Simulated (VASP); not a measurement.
# ScSi2 in VASP: further runs

Runs on ScSi2. Level: PBE+D3(BJ). Tasks: single point.

Everything below comes from runs of VASP 6.6.1. Logs are shortened: lines on timing, memory, paths and dates and some standing lists are left out, and cuts for length are marked.

### Step 1. The cell of the first run

Symmetry: P6/mmm, No. 191, hexagonal system. The conventional cell has a = 3.660 Å, b = 3.660 Å, c = 3.870 Å, α = 90.00°, β = 90.00°, γ = 120.00°. Within 3.9 Å of Sc (site symmetry 6/mmm) lie 12 Si at 2.87 Å and 8 Sc at 3.66 to 3.87 Å. Si (site symmetry -6m2) has 3 Si at 2.11 Å and 6 Sc at 2.87 Å within 2.9 Å.

### Step 2. Single point, PBE+D3(BJ)

Input file INCAR:

```
ALGO     = Normal         # electronic algorithm
EDIFF    = 1E-7           # SCF threshold, eV
ENCUT    = 520            # plane-wave cutoff, eV
GGA      = PE             # functional
ISIF     = 2              # what is computed and relaxed
ISMEAR   = 1              # smearing method
IVDW     = 12             # dispersion correction
LASPH    = True           # aspherical terms in the spheres
LCHARG   = False          # write CHGCAR
LREAL    = False          # projectors in reciprocal space
LWAVE    = False          # write WAVECAR
NBANDS   = 16             # bands
NELM     = 100            # most SCF steps
PREC     = Accurate       # precision mode
SIGMA    = 0.1            # smearing width, eV
```

Input file KPOINTS:

```
k-points
0
Gamma
  10 10 8
```

Input file POSCAR:

```
ScSi2
1.0
    3.6600000000      0.0000000000      0.0000000000
   -1.8300000000      3.1696529800      0.0000000000
    0.0000000000      0.0000000000      3.8700000000
Sc Si
1 2
Direct
    0.0000000000      0.0000000000      0.0000000000
    0.3333333333      0.6666666667      0.5000000000
    0.6666666667      0.3333333333      0.5000000000
```

Potentials or basis: VASP PAW PBE potentials, release 64 (Sc_sv, Si).

Launch:

```console
$ cat potpaw_PBE.64/Sc_sv/POTCAR potpaw_PBE.64/Si/POTCAR > POTCAR
$ mpirun -np 1 vasp_std > vasp.out
```

OUTCAR:

```text
EDIFF = 1E-7
   ENCUT = 520
   GGA = PE
   ISIF = 2
   ISMEAR = 1
   IVDW = 12
   LASPH = True
   LREAL = False
   NELM = 100
   PREC = Accurate
 IVDW          = 12

 ion  position               nearest neighbor table
   1  0.000  0.000  0.000-   2 2.87   3 2.87   2 2.87   3 2.87   3 2.87   3 2.87   2 2.87   2 2.87
                             3 2.87   3 2.87   2 2.87   2 2.87
   2  0.333  0.667  0.500-   3 2.11   3 2.11   3 2.11   1 2.87   1 2.87   1 2.87   1 2.87   1 2.87
                             1 2.87
   3  0.667  0.333  0.500-   2 2.11   2 2.11   2 2.11   1 2.87   1 2.87   1 2.87   1 2.87   1 2.87
                             1 2.87

  LATTYP: Found a hexagonal cell.
 ALAT       =     3.6600000000
 C/A-ratio  =     1.0573770492

  Lattice vectors:

 A1 = (   3.6600000000,   0.0000000000,   0.0000000000)
 A2 = (  -1.8300000000,   3.1696529800,   0.0000000000)
 A3 = (   0.0000000000,   0.0000000000,   3.8700000000)

Analysis of symmetry for initial positions (statically):
=====================================================================
 Subroutine PRICEL returns:
 Original cell was already a primitive cell.

 Routine SETGRP: Setting up the symmetry group for a
 hexagonal supercell.

 Subroutine GETGRP returns: Found 24 space group operations
 (whereof 24 operations were pure point group operations)
 out of a pool of 24 trial point group operations.

The static configuration has the point symmetry D_6h.

Analysis of symmetry for dynamics (positions and initial velocities):
=====================================================================
 Subroutine PRICEL returns:
 Original cell was already a primitive cell.

 Routine SETGRP: Setting up the symmetry group for a
 hexagonal supercell.

 Subroutine GETGRP returns: Found 24 space group operations
 (whereof 24 operations were pure point group operations)
 out of a pool of 24 trial point group operations.

The dynamic configuration has the point symmetry D_6h.

 Subroutine INISYM returns: Found 24 space group operations
 (whereof 24 operations are pure point group operations),
 and found     1 'primitive' translations

----------------------------------------------------------------------------------------

                                     Primitive cell

  volume of cell :      44.8956

  direct lattice vectors                    reciprocal lattice vectors
     3.660000000  0.000000000  0.000000000     0.273224044  0.157745975  0.000000000
    -1.830000000  3.169652980  0.000000000     0.000000000  0.315491950  0.000000000
     0.000000000  0.000000000  3.870000000     0.000000000  0.000000000  0.258397933

  length of vectors
     3.660000000  3.660000002  3.870000000     0.315491950  0.315491950  0.258397933

  position of ions in fractional coordinates (direct lattice)
     0.000000000  0.000000000  0.000000000
     0.333333333  0.666666667  0.500000000
     0.666666667  0.333333333  0.500000000

  ion indices of the primitive-cell ions
   primitive index   ion index
                 1           1
                 2           2
                 3           3

----------------------------------------------------------------------------------------

 KPOINTS: k-points

Automatic generation of k-mesh.
 Grid dimensions read from file:
 generate k-points for:   10   10    8

 Generating k-lattice:

  Cartesian coordinates                     Fractional coordinates (reciprocal lattice)
     0.027322404  0.015774598  0.000000000     0.100000000  0.000000000  0.000000000
     0.000000000  0.031549195  0.000000000     0.000000000  0.100000000  0.000000000
     0.000000000  0.000000000  0.032299742     0.000000000  0.000000000  0.125000000

  Length of vectors
     0.031549195  0.031549195  0.032299742

  Shift w.r.t. Gamma in fractional coordinates (k-lattice)
     0.000000000  0.000000000  0.000000000

 Subroutine IBZKPT returns following result:
 ===========================================

 Found     70 irreducible k-points:

 Following reciprocal coordinates:
            Coordinates               Weight
  0.000000  0.000000  0.000000      1.000000
  0.100000  0.000000  0.000000      6.000000
  0.200000  0.000000  0.000000      6.000000
  0.300000  0.000000  0.000000      6.000000
  0.400000 -0.000000  0.000000      6.000000
  0.500000  0.000000  0.000000      3.000000
[... 16 lines left out ...]
  0.300000  0.100000  0.125000     24.000000
  0.400000  0.100000  0.125000     24.000000
 [... further k-points ...]
   k-points           NKPTS =     70   k-points in BZ     NKDIM =     70   number of bands    NBANDS=     16
   number of dos      NEDOS =    301   number of ions     NIONS =      3
   total plane-waves  NPLWV =  23520
   dimension x,y,z NGX =    28 NGY =   28 NGZ =   30
   dimension x,y,z NGXF=    56 NGYF=   56 NGZF=   60
   ions per type =               1   2
   NGX,Y,Z   is equivalent  to a cutoff of  12.72, 12.72, 12.89 a.u.
   NGXF,Y,Z  is equivalent  to a cutoff of  25.44, 25.44, 25.77 a.u.
 SYSTEM =  unknown system
   PREC   = accura    normal or accurate (medium, high low for compatibility)
   ISTART =      0    job   : 0-new  1-cont  2-samecut
   ICHARG =      2    charge: 1-file 2-atom 10-const
   ISPIN  =      1    spin polarized calculation?
   LNONCOLLINEAR =      F non collinear calculations
   LSORBIT =      F    spin-orbit coupling
   LASPH  =      T    aspherical Exc in radial PAW
   ENCUT  =  520.0 eV  38.22 Ry    6.18 a.u.   6.81  6.81  7.20*2*pi/ulx,y,z
   NELM   =    100;   NELMIN=  2; NELMDL= -5     # of ELM steps
   EDIFF  = 0.1E-06   stopping-criterion for ELM
   LREAL  =      F    real-space projection
   EDIFFG = 0.1E-05   stopping-criterion for IOM
   NSW    =      0    number of steps for IOM
   IBRION =     -1    ionic relax: 0-MD 1-quasi-New 2-CG
   NFREE  =      0    steps in history (QN), initial steepest desc. (CG)
   ISIF   =      2    stress and relaxation
   ISYM   =      2    0-nonsym 1-usesym 2-fastsym
   POTIM  = 0.5000    time-step for ionic-motion
   TEBEG  =    0.0;   TEEND  =   0.0 temperature during run
   PSTRESS=    0.0 pullay stress
   NELECT =      19.0000    total number of electrons
   NUPDOWN=      -1.0000    fix difference up-down
   EMIN   =  10.00;   EMAX   =-10.00  energy-range for DOS
   EFERMI =   0.00;   METHOD = LEGACY
   ISMEAR =     1;   SIGMA  =   0.10  broadening in eV -4-tet -1-fermi 0-gaus
   EFERMI_NEDOS =   21; number of points for ismear=-14 and -15
   IALGO  =     38    algorithm
   IMIX   =      4    mixing-type and parameters
     AMIX     =   0.40;   BMIX     =  1.00
     AMIX_MAG =   1.60;   BMIX_MAG =  1.00
  volume/ion in A,a.u.               =      14.97       100.99
  Fermi-wavevector in a.u.,A,eV,Ry     =   1.229112  2.322685 20.554542  1.510716
  Thomas-Fermi vector in A             =   2.364012
   LORBIT       =      0    0 simple, 1 ext, 2 COOP (PROOUT), +10 PAW based schemes
   GGA     = PE    functional components
   LHFCALC =     F    Hartree Fock is set to
   AEXX    =    0.0000 exact exchange contribution
   IVDW    =    12    specifies the selected vdW correction
   LEPSILON=     F    determine dielectric tensor
   LRPA    =     F    only Hartree local field effects (RPA)
 non-spin polarized calculation
 Methfessel and Paxton  Order N= 1 SIGMA  =   0.10
  energy-cutoff  :      520.00
  volume of cell :       44.90
 maximum number of plane-waves:      1220
 NGX is ok and might be reduce to    28
   NGX = 13   NGY = 13   NGZ = 15

 number of electron      19.0000001 magnetization

 Free energy of the ion-electron system (eV)
  ---------------------------------------------------
  ext. energy  EPLUGINS =         0.00000000
  ---------------------------------------------------
  free energy    TOTEN  =       -17.34040997 eV

  energy without entropy =      -17.34081338  energy(sigma->0) =      -17.34054444

 E-fermi :   9.1916     XC(G=0): -11.2382

 val. band max:        9.1716533785   @ k =   0.2000   0.1000   0.1250
 cond. band min:       9.2843539732   @ k =   0.4000   0.2000   0.1250
 fundamental gap:      0.1127005947
 Fermi energy:         9.1915940549

 k-point     1 :       0.0000    0.0000    0.0000
  band No.  band energies     occupation
      1     -40.3605      2.00000
      2     -19.0636      2.00000
      3     -18.9929      2.00000
      4     -18.9929      2.00000
      5      -4.6417      2.00000
      6       5.6635      2.00000
[... 8 lines left out ...]
     15      11.8896      0.00000
     16      11.8896      0.00000

 k-point     2 :       0.1000    0.0000    0.0000
  band No.  band energies     occupation
      1     -40.3595      2.00000
      2     -19.0617      2.00000
      3     -19.0053      2.00000
      4     -18.9957      2.00000
      5      -4.4958      2.00000
      6       5.0025      2.00000
[... 8 lines left out ...]
     15      11.9691      0.00000
     16      12.2329      0.00000

 k-point     3 :       0.2000    0.0000    0.0000
  band No.  band energies     occupation
      1     -40.3568      2.00000
      2     -19.0565      2.00000
      3     -19.0374      2.00000
      4     -19.0030      2.00000
      5      -4.0647      2.00000
      6       3.4888      2.00000
[... 8 lines left out ...]
     15      12.9765      0.00000
     16      13.2077      0.00000

 k-point     4 :       0.3000    0.0000    0.0000
  band No.  band energies     occupation
      1     -40.3535      2.00000
      2     -19.0767      2.00000
      3     -19.0501      2.00000
      4     -19.0120      2.00000
      5      -3.3685      2.00000
      6       1.8744      2.00000
[... 8 lines left out ...]
     15      14.1033      0.00000
     16      14.1477      0.00000
[... 324 lines left out ...]
 k-point    22 :       0.2000    0.1000    0.1250
  band No.  band energies     occupation
      1     -40.3542      2.00000
      2     -19.0631      2.00000
      3     -19.0575      2.00000
      4     -19.0111      2.00000
      5      -3.5584      2.00000
      6       2.6658      2.00000
[... 8 lines left out ...]
     15      12.8100      0.00000
     16      14.0996      0.00000

 k-point    23 :       0.3000    0.1000    0.1250
  band No.  band energies     occupation
      1     -40.3512      2.00000
      2     -19.0915      2.00000
      3     -19.0555      2.00000
      4     -19.0215      2.00000
      5      -2.7695      2.00000
      6       1.1811      2.00000
[... 8 lines left out ...]
     15      13.1668      0.00000
     16      14.6985      0.00000

 k-point    24 :       0.4000    0.1000    0.1250
  band No.  band energies     occupation
      1     -40.3494      2.00000
      2     -19.1114      2.00000
      3     -19.0516      2.00000
      4     -19.0279      2.00000
      5      -1.8545      2.00000
      6      -0.1069      2.00000
[... 8 lines left out ...]
     15      12.8860      0.00000
     16      15.0629      0.00000

 [... further k-points ...]

------------------------ aborting loop because EDIFF is reached ----------------------------------------

 Edisp (eV)   -1.46075

 E8    (eV) :    -0.6424

  FORCE on cell =-STRESS in cart. coord.  units (eV):
  Direction    XX          YY          ZZ          XY          YZ          ZX
  --------------------------------------------------------------------------------------
  -------------------------------------------------------------------------------------
  Total       8.88176     8.88176    -1.05785     0.00000     0.00000     0.00000
  in kB     316.96118   316.96118   -37.75117     0.00000     0.00000     0.00000
  external pressure =      198.72 kB  Pullay stress =        0.00 kB

 VOLUME and BASIS-vectors are now :
 -----------------------------------------------------------------------------
  energy-cutoff  :      520.00
  volume of cell :       44.90
      direct lattice vectors                 reciprocal lattice vectors
     3.660000000  0.000000000  0.000000000     0.273224044  0.157745975  0.000000000
    -1.830000000  3.169652980  0.000000000     0.000000000  0.315491950  0.000000000
     0.000000000  0.000000000  3.870000000     0.000000000  0.000000000  0.258397933

 POSITION                                       TOTAL-FORCE (eV/Angst)
 -----------------------------------------------------------------------------------
      0.00000      0.00000      0.00000        -0.000000     -0.000000      0.000000
     -0.00000      2.11310      1.93500        -0.000000     -0.000000      0.000000
      1.83000      1.05655      1.93500         0.000000      0.000000      0.000000
 -----------------------------------------------------------------------------------
    total drift:                               -0.000000      0.000000      0.000000

  FREE ENERGIE OF THE ION-ELECTRON SYSTEM (eV)
  ---------------------------------------------------
  free  energy   TOTEN  =       -18.8011581293 eV

  energy  without entropy=      -18.8015615410  energy(sigma->0) =      -18.80129260
```

Wall time 64 s (1 thread of Intel Xeon 8259CL, shared host); peak memory 0.2 GiB.

What came out:

```
Free energy                : -18.8012 eV
Pressure                   : 19.9 GPa
Band gap on the k mesh     : zero (an odd number of electrons rules out a gap without spin polarisation)
Dispersion energy per atom : -0.487 eV
```

Caveat: the stress differs along the axes, from -4 to 32 GPa.

(Part 1 of 2 ends here.)

The gap in the log of VASP goes by the Fermi energy; the results here count the filled bands.